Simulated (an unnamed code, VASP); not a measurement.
# One calculation of Ba2Br, two programs

Contents of INCAR:

```
SYSTEM = Ba2Br
PREC     = Accurate       ! precision mode
ENCUT    = 600            ! plane-wave cutoff, eV
EDIFF    = 1E-7           ! SCF threshold, eV
ISMEAR   = 0              ! smearing method
SIGMA    = 0.1            ! smearing width, eV
LREAL    = .FALSE.        ! projectors in reciprocal space
LASPH    = .TRUE.         ! aspherical terms in the spheres
NELM     = 80             ! most SCF steps
ALGO     = Normal         ! electronic algorithm
ISIF     = 3              ! what is computed and relaxed
LWAVE    = .FALSE.        ! write WAVECAR
LCHARG   = .FALSE.        ! write CHGCAR
GGA      = PE             ! functional
IBRION   = 2              ! ionic algorithm
NSW      = 90             ! ionic steps
EDIFFG   = -0.04          ! ionic threshold
```

KPOINTS

```
Automatic mesh
0
G
  4 4 4
  0 0 0
```

The input POSCAR:

```
Ba2Br
1.0
    4.7230179023      0.0000000000      0.0000000000
    0.0000000000      4.7230179023      0.0000000000
    0.0000000000      0.0000000000      6.4899430173
Ba Br
2 1
Direct
    0.0000000000      0.0000000000      0.0000000000
    0.5000000000      0.5000000000      0.5000000000
    0.5000000000      0.5000000000      0.0000000000
```

Input for the unnamed code:

```yaml
crystal:
  lattice:
    - [4.7230179023, 0.0, 0.0]
    - [0.0, 4.7230179023, 0.0]
    - [0.0, 0.0, 6.4899430173]
  atoms:
    - { symbol: Ba, position: [0.0, 0.0, 0.0] }
    - { symbol: Ba, position: [0.5, 0.5, 0.5] }
    - { symbol: Br, position: [0.5, 0.5, 0.0] }
basis:
  ecutwfc: 420
kpoints:
  mp_grid: { grid: [4, 4, 4] }
hamiltonian:
  xc: pbe
scf:
  occupations: { method: gaussian, width: 0.1 }
  lower_state_search: "off"
output:
  forces: true
  stress: true
  eigenvalues: true
relax:
  adjacent_minimum: "off"
  f_tol: 0.04
  max_steps: 70
  cell: { stress_tol: 0.4 }
```

Alike in both runs: task relaxation of cell and atoms; functional PBE; k mesh 4 × 4 × 4; occupations gaussian, width 0.1 eV; no spin polarisation.

```csv
,VASP,unnamed code
version,VASP 6.6.1,unnamed code
potentials or method,"VASP PAW PBE potentials, release 64 (Ba_sv, Br)","scalar-relativistic, plane waves, PAW"
plane-wave cutoff (eV),600,420
valence electrons in the cell,27,27
```

The unnamed code gave:

- gap on the k mesh at the Fermi level, each at its own relaxed structure (eV): none
- relaxed volume (Å³/atom): 48.26
- relaxed length of the cell vector where the two differ most in proportion (Å): 6.490

Q: Which values does VASP return?

A: gap on the k mesh at the Fermi level, each at its own relaxed structure (eV): none; relaxed volume (Å³/atom): 49.82; relaxed length of the cell vector where the two differ most in proportion (Å): 6.579.

A gap of «none» marks a metal or a gap that the smearing closes.

Neither program's run includes spin-orbit coupling.

Time and hardware:

- unnamed code: 11 s of wall time on 1 thread of an Intel Xeon Platinum 8259CL (Skylake/Cascade Lake), started by `dft run input.yaml --threads 1 --pin off --max-ram 2560MiB --backend cpu --events-out ev --progress --plain --runs-dir out`.

Each run was timed once on a host shared with other jobs, which can slow it. The unnamed code's time covers its whole relaxation, of 2 steps. The unnamed code was a development build.
